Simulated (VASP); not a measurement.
# Ti (Fm-3m) in VASP: single point with PBEsol

Aim: the single point of Ti with PBEsol.

Everything below comes from runs of VASP 6.6.1. Logs are shortened: lines on timing, memory, paths and dates and some standing lists are left out, and cuts for length are marked.

### Step 1. The cell of the first run

Symmetry: Fm-3m, No. 225, cubic system. Conventional cell: a = 4.060 Å, b = 4.060 Å, c = 4.060 Å, α = 90.00°, β = 90.00°, γ = 90.00°. Ti (site symmetry m-3m) has 12 Ti at 2.87 Å within 3.8 Å.

This isn't the form of Ti at room conditions, which is hcp.

### Step 2. Single point, PBEsol

Contents of POSCAR:

```
Ti
1.0
    0.0000000000      2.0300000000      2.0300000000
    2.0300000000      0.0000000000      2.0300000000
    2.0300000000      2.0300000000      0.0000000000
Ti
1
Direct
    0.0000000000      0.0000000000      0.0000000000
```

Contents of INCAR.step1:

```
PREC = Accurate
ENCUT = 400
EDIFF = 1E-6
ISMEAR = 1
SIGMA = 0.05
LREAL = F
LASPH = T
NELM = 120
ALGO = Normal
ISIF = 2
LWAVE = F
LCHARG = T
LMAXMIX = 4
GGA = PS
NBANDS = 12
GGA_COMPAT = F
NEDOS = 2001
LORBIT = 11
```

Contents of KPOINTS.step1:

```
regular mesh
0
Gamma
  13 13 13
```

Contents of INCAR.step2:

```
PREC = Accurate
ENCUT = 400
EDIFF = 1E-6
ISMEAR = -5
SIGMA = 0.05
LREAL = F
LASPH = T
NELM = 120
ALGO = Normal
ISIF = 2
LWAVE = F
LCHARG = F
LMAXMIX = 4
GGA = PS
LORBIT = 10
NBANDS = 12
NEDOS = 2001
ICHARG = 11
GGA_COMPAT = F
```

Contents of KPOINTS.step2:

```
regular mesh
0
Gamma
  20 20 20
```

Potentials or basis: VASP PAW PBE potentials, release 64 (Ti_sv).

The run is started by

```sh
$ cat potpaw_PBE.64/Ti_sv/POTCAR > POTCAR
$ cp INCAR.step1 INCAR
$ cp KPOINTS.step1 KPOINTS
$ mpirun -np 1 vasp_std > vasp.out
$ cp INCAR.step2 INCAR
$ cp KPOINTS.step2 KPOINTS
$ mpirun -np 1 vasp_std > vasp.out
```

OUTCAR:

```text
PREC = Accurate
   ENCUT = 400
   EDIFF = 1E-6
   ISMEAR = -5
   LREAL = F
   LASPH = T
   NELM = 120
   ISIF = 2
   GGA = PS
   LORBIT = 10
   ICHARG = 11

 ion  position               nearest neighbor table
   1  0.000  0.000  0.000-

  LATTYP: Found a face centered cubic cell.
 ALAT       =     4.0600000000

  Lattice vectors:

 A1 = (   0.0000000000,   2.0300000000,   2.0300000000)
 A2 = (   2.0300000000,   0.0000000000,   2.0300000000)
 A3 = (   2.0300000000,   2.0300000000,   0.0000000000)

Analysis of symmetry for initial positions (statically):
=====================================================================
 Subroutine PRICEL returns:
 Original cell was already a primitive cell.

 Routine SETGRP: Setting up the symmetry group for a
 face centered cubic supercell.

 Subroutine GETGRP returns: Found 48 space group operations
 (whereof 48 operations were pure point group operations)
 out of a pool of 48 trial point group operations.

The static configuration has the point symmetry O_h .

Analysis of symmetry for dynamics (positions and initial velocities):
=====================================================================
 Subroutine PRICEL returns:
 Original cell was already a primitive cell.

 Routine SETGRP: Setting up the symmetry group for a
 face centered cubic supercell.

 Subroutine GETGRP returns: Found 48 space group operations
 (whereof 48 operations were pure point group operations)
 out of a pool of 48 trial point group operations.

The dynamic configuration has the point symmetry O_h .

 Subroutine INISYM returns: Found 48 space group operations
 (whereof 48 operations are pure point group operations),
 and found     1 'primitive' translations

----------------------------------------------------------------------------------------

                                     Primitive cell

  volume of cell :      16.7309

  direct lattice vectors                    reciprocal lattice vectors
     0.000000000  2.030000000  2.030000000    -0.246305419  0.246305419  0.246305419
     2.030000000  0.000000000  2.030000000     0.246305419 -0.246305419  0.246305419
     2.030000000  2.030000000  0.000000000     0.246305419  0.246305419 -0.246305419

  length of vectors
     2.870853532  2.870853532  2.870853532     0.426613499  0.426613499  0.426613499

  position of ions in fractional coordinates (direct lattice)
     0.000000000  0.000000000  0.000000000

  ion indices of the primitive-cell ions
   primitive index   ion index
                 1           1

----------------------------------------------------------------------------------------

 KPOINTS: regular mesh

Automatic generation of k-mesh.
 Grid dimensions read from file:
 generate k-points for:   20   20   20

 Generating k-lattice:

  Cartesian coordinates                     Fractional coordinates (reciprocal lattice)
    -0.012315271  0.012315271  0.012315271     0.050000000  0.000000000  0.000000000
     0.012315271 -0.012315271  0.012315271     0.000000000  0.050000000  0.000000000
     0.012315271  0.012315271 -0.012315271     0.000000000  0.000000000  0.050000000

  Length of vectors
     0.021330675  0.021330675  0.021330675

  Shift w.r.t. Gamma in fractional coordinates (k-lattice)
     0.000000000  0.000000000  0.000000000

 TETIRR: Found   1093 inequivalent tetrahedra from    48000

 Subroutine IBZKPT returns following result:
 ===========================================

 Found    256 irreducible k-points:

 Following reciprocal coordinates:
            Coordinates               Weight
  0.000000  0.000000  0.000000      1.000000
  0.050000  0.000000  0.000000      8.000000
  0.100000  0.000000  0.000000      8.000000
  0.150000  0.000000  0.000000      8.000000
  0.200000  0.000000  0.000000      8.000000
  0.250000  0.000000  0.000000      8.000000
[... 16 lines left out ...]
 -0.400000  0.050000  0.000000     24.000000
 -0.350000  0.050000  0.000000     24.000000
 [... further k-points ...]
   k-points           NKPTS =    256   k-points in BZ     NKDIM =    256   number of bands    NBANDS=     12
   number of dos      NEDOS =   2001   number of ions     NIONS =      1
   total plane-waves  NPLWV =   8000
   dimension x,y,z NGX =    20 NGY =   20 NGZ =   20
   dimension x,y,z NGXF=    40 NGYF=   40 NGZF=   40
   ions per type =               1
   NGX,Y,Z   is equivalent  to a cutoff of  11.58, 11.58, 11.58 a.u.
   NGXF,Y,Z  is equivalent  to a cutoff of  23.16, 23.16, 23.16 a.u.
 SYSTEM =  unknown system
   PREC   = accura    normal or accurate (medium, high low for compatibility)
   ISTART =      0    job   : 0-new  1-cont  2-samecut
   ICHARG =     11    charge: 1-file 2-atom 10-const
   ISPIN  =      1    spin polarized calculation?
   LNONCOLLINEAR =      F non collinear calculations
   LSORBIT =      F    spin-orbit coupling
   LASPH  =      T    aspherical Exc in radial PAW
   ENCUT  =  400.0 eV  29.40 Ry    5.42 a.u.   4.68  4.68  4.68*2*pi/ulx,y,z
   NELM   =    120;   NELMIN=  2; NELMDL=  0     # of ELM steps
   EDIFF  = 0.1E-05   stopping-criterion for ELM
   LREAL  =      F    real-space projection
   EDIFFG = 0.1E-04   stopping-criterion for IOM
   NSW    =      0    number of steps for IOM
   IBRION =     -1    ionic relax: 0-MD 1-quasi-New 2-CG
   NFREE  =      0    steps in history (QN), initial steepest desc. (CG)
   ISIF   =      2    stress and relaxation
   ISYM   =      2    0-nonsym 1-usesym 2-fastsym
   POTIM  = 0.5000    time-step for ionic-motion
   TEBEG  =    0.0;   TEEND  =   0.0 temperature during run
   PSTRESS=    0.0 pullay stress
   NELECT =      12.0000    total number of electrons
   NUPDOWN=      -1.0000    fix difference up-down
   EMIN   =  10.00;   EMAX   =-10.00  energy-range for DOS
   EFERMI =   0.00;   METHOD = LEGACY
   ISMEAR =    -5;   SIGMA  =   0.05  broadening in eV -4-tet -1-fermi 0-gaus
   EFERMI_NEDOS =   21; number of points for ismear=-14 and -15
   IALGO  =     38    algorithm
   IMIX   =      4    mixing-type and parameters
     AMIX     =   0.40;   BMIX     =  1.00
     AMIX_MAG =   1.60;   BMIX_MAG =  1.00
  volume/ion in A,a.u.               =      16.73       112.91
  Fermi-wavevector in a.u.,A,eV,Ry     =   1.465421  2.769245 29.217967  2.147460
  Thomas-Fermi vector in A             =   2.581280
   LORBIT       =     10    0 simple, 1 ext, 2 COOP (PROOUT), +10 PAW based schemes
   GGA     = PS    functional components
   LHFCALC =     F    Hartree Fock is set to
   AEXX    =    0.0000 exact exchange contribution
   IVDW    =     0    specifies the selected vdW correction
   LEPSILON=     F    determine dielectric tensor
   LRPA    =     F    only Hartree local field effects (RPA)
 non-spin polarized calculation
 Fermi weights with tetrahedron method with Bloechl corrections
  energy-cutoff  :      400.00
  volume of cell :       16.73
 maximum number of plane-waves:       318

 number of electron      11.9999993 magnetization

 Free energy of the ion-electron system (eV)
  ---------------------------------------------------
  ext. energy  EPLUGINS =         0.00000000
  ---------------------------------------------------
  free energy    TOTEN  =        -8.27641782 eV

  energy without entropy =       -8.27641782  energy(sigma->0) =       -8.27641782

 E-fermi :   8.5000     XC(G=0): -11.8169

 val. band max:        8.4919836349   @ k =  -0.1500   0.1500   0.0000
 cond. band min:       8.4934476881   @ k =  -0.4000   0.3000   0.1500
 fundamental gap:      0.0014640531
 Fermi energy:         8.4999797323

 k-point     1 :       0.0000    0.0000    0.0000
  band No.  band energies     occupation
      1     -47.9114      2.00000
      2     -23.8271      2.00000
      3     -23.8271      2.00000
      4     -23.8271      2.00000
      5       2.3425      2.00000
      6       9.3960      0.00000
      7       9.3960      0.00000
      8       9.3960      0.00000
      9      11.1058      0.00000
     10      11.1058      0.00000
     11      23.9723      0.00000
     12      28.5906      0.00000

 k-point     2 :       0.0500    0.0000    0.0000
  band No.  band energies     occupation
      1     -47.9083      2.00000
      2     -23.8467      2.00000
      3     -23.8296      2.00000
      4     -23.8296      2.00000
      5       2.4244      2.00000
      6       9.3425      0.00000
      7       9.4270      0.00000
      8       9.4270      0.00000
      9      11.0844      0.00000
     10      11.0844      0.00000
     11      24.0505      0.00000
     12      27.8967      0.00000

 k-point     3 :       0.1000    0.0000    0.0000
  band No.  band energies     occupation
      1     -47.8978      2.00000
      2     -23.9031      2.00000
      3     -23.8366      2.00000
      4     -23.8366      2.00000
      5       2.6728      2.00000
      6       9.1943      0.00000
      7       9.5115      0.00000
      8       9.5115      0.00000
      9      11.0343      0.00000
     10      11.0343      0.00000
     11      24.2238      0.00000
     12      26.5733      0.00000

 k-point     4 :       0.1500    0.0000    0.0000
  band No.  band energies     occupation
      1     -47.8819      2.00000
      2     -23.9901      2.00000
      3     -23.8474      2.00000
      4     -23.8474      2.00000
      5       3.0680      2.00000
      6       8.9841      0.00000
      7       9.6149      0.00000
      8       9.6149      0.00000
      9      10.9946      0.00000
     10      10.9946      0.00000
     11      24.1706      0.00000
     12      25.3905      0.00000

 k-point     5 :       0.2000    0.0000    0.0000
  band No.  band energies     occupation
      1     -47.8618      2.00000
      2     -24.0987      2.00000
      3     -23.8611      2.00000
      4     -23.8611      2.00000
      5       3.5834      2.00000
      6       8.7579      0.00000
      7       9.6800      0.00000
      8       9.6800      0.00000
      9      11.0294      0.00000
     10      11.0294      0.00000
     11      23.1900      0.00000
     12      25.0087      0.00000
[... 228 lines left out ...]
      1     -47.7641      2.00000
      2     -24.5843      2.00000
      3     -23.9364      2.00000
      4     -23.9288      2.00000
      5       5.8867      2.00000
      6       8.9714      0.00000
      7       9.3204      0.00000
      8       9.3494      0.00000
      9      12.2553      0.00000
     10      12.3750      0.00000
     11      17.1088      0.00000
     12      23.2816      0.00000

 k-point    22 :      -0.4500    0.0500    0.0000
  band No.  band energies     occupation
      1     -47.7652      2.00000
      2     -24.5783      2.00000
      3     -23.9389      2.00000
      4     -23.9246      2.00000
      5       5.8719      2.00000
      6       8.9634      0.00000
      7       9.3213      0.00000
      8       9.3310      0.00000
      9      12.1671      0.00000
     10      12.4112      0.00000
     11      17.2087      0.00000
     12      23.3053      0.00000

 k-point    23 :      -0.4000    0.0500    0.0000
  band No.  band energies     occupation
      1     -47.7736      2.00000
      2     -24.5377      2.00000
      3     -23.9365      2.00000
      4     -23.9161      2.00000
      5       5.7502      2.00000
      6       8.8042     -0.02327
      7       9.3037      0.00000
      8       9.3697      0.00000
      9      11.9594      0.00000
     10      12.2968      0.00000
     11      17.8479      0.00000
     12      23.4898      0.00000

 k-point    24 :      -0.3500    0.0500    0.0000
  band No.  band energies     occupation
      1     -47.7879      2.00000
      2     -24.4660      2.00000
      3     -23.9292      2.00000
      4     -23.9040      2.00000
      5       5.4734      2.00000
      6       8.5663      0.30544
      7       9.3725      0.00000
      8       9.4600      0.00000
      9      11.6676      0.00000
     10      12.0741      0.00000
     11      18.8612      0.00000
     12      23.8113      0.00000

 [... further k-points ...]

------------------------ aborting loop because EDIFF is reached ----------------------------------------

  FORCE on cell =-STRESS in cart. coord.  units (eV):
  Direction    XX          YY          ZZ          XY          YZ          ZX
  --------------------------------------------------------------------------------------
  -------------------------------------------------------------------------------------
  Total       -0.1458845     -0.1458845     -0.1458845      0.0000000      0.0000000      0.0000000
  in kB      -13.9701716    -13.9701716    -13.9701716      0.0000000      0.0000000      0.0000000
  external PRESSURE =     -13.9701716 kB  Pullay stress =       0.0000000 kB

 VOLUME and BASIS-vectors are now :
 -----------------------------------------------------------------------------
  energy-cutoff  :      400.00
  volume of cell :       16.73
      direct lattice vectors                 reciprocal lattice vectors
     0.000000000  2.030000000  2.030000000    -0.246305419  0.246305419  0.246305419
     2.030000000  0.000000000  2.030000000     0.246305419 -0.246305419  0.246305419
     2.030000000  2.030000000  0.000000000     0.246305419  0.246305419 -0.246305419

 POSITION                                       TOTAL-FORCE (eV/Angst)
 -----------------------------------------------------------------------------------
      0.00000      0.00000      0.00000        -0.000000     -0.000000     -0.000000
 -----------------------------------------------------------------------------------
    total drift:                                0.000000     -0.000000     -0.000000

  FREE ENERGIE OF THE ION-ELECTRON SYSTEM (eV)
  ---------------------------------------------------
  free  energy   TOTEN  =        -8.2764178198 eV

  energy  without entropy=       -8.2764178198  energy(sigma->0) =       -8.27641782

 total charge

# of ion       s       p       d       tot
------------------------------------------
    1        2.253   6.126   1.922  10.302
```

Run time: 33 s. Hardware: 1 thread of Intel Xeon 8481C, shared host; peak memory 0.14 GiB.

Results:

```
Valence electrons inside the program's atomic spheres : Ti 10.30
```

Caveat: the PAW data sets were made with another functional, which shifts forces and pressure a little.
